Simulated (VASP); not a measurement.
**FeCo: vibrations by perturbation theory with PBE**

FeCo:

```
Fe Co
1.0
     2.84464    0.00000    0.00000
     0.00000    2.84464    0.00000
     0.00000    0.00000    2.84464
Fe Co
1 1
Direct
  0.00000 0.00000 0.00000
  0.50000 0.50000 0.50000
```

```
Program                : VASP 6.6.1
Task                   : vibrations by perturbation theory
Functional             : PBE
Potentials or basis    : VASP PAW PBE potentials, release 64 (Fe, Co)
Cutoff                 : 600 eV
k mesh                 : 20 × 20 × 20
Occupations            : gaussian, width 0.2 eV
Spin                   : collinear spin, ferromagnetic start
Starting moments       : [3.08, 2.01] μB
Dipole correction      : no
Further INCAR settings : ALGO = Normal; EDIFF = 1e-08; IBRION = 8; NSW = 1
```

The net moment is 4.50 μB per cell and the site moments are Fe +2.76; Co +1.75 μB. The valence electrons inside the program's atomic spheres are Fe 7.15; Co 8.23 and the highest phonon frequency at Γ is 240 cm⁻¹.

Phonon frequencies in cm⁻¹ (negative: imaginary):
| q point | frequencies |
| --- | --- |
| (0.000, 0.000, 0.000) | 0 0 0 240 240 240 |

Run time: 9.9 min on 4 MPI ranks on Oxide Virtual Turin-like Processor, on a shared host, peak memory 1.2 GiB a rank.
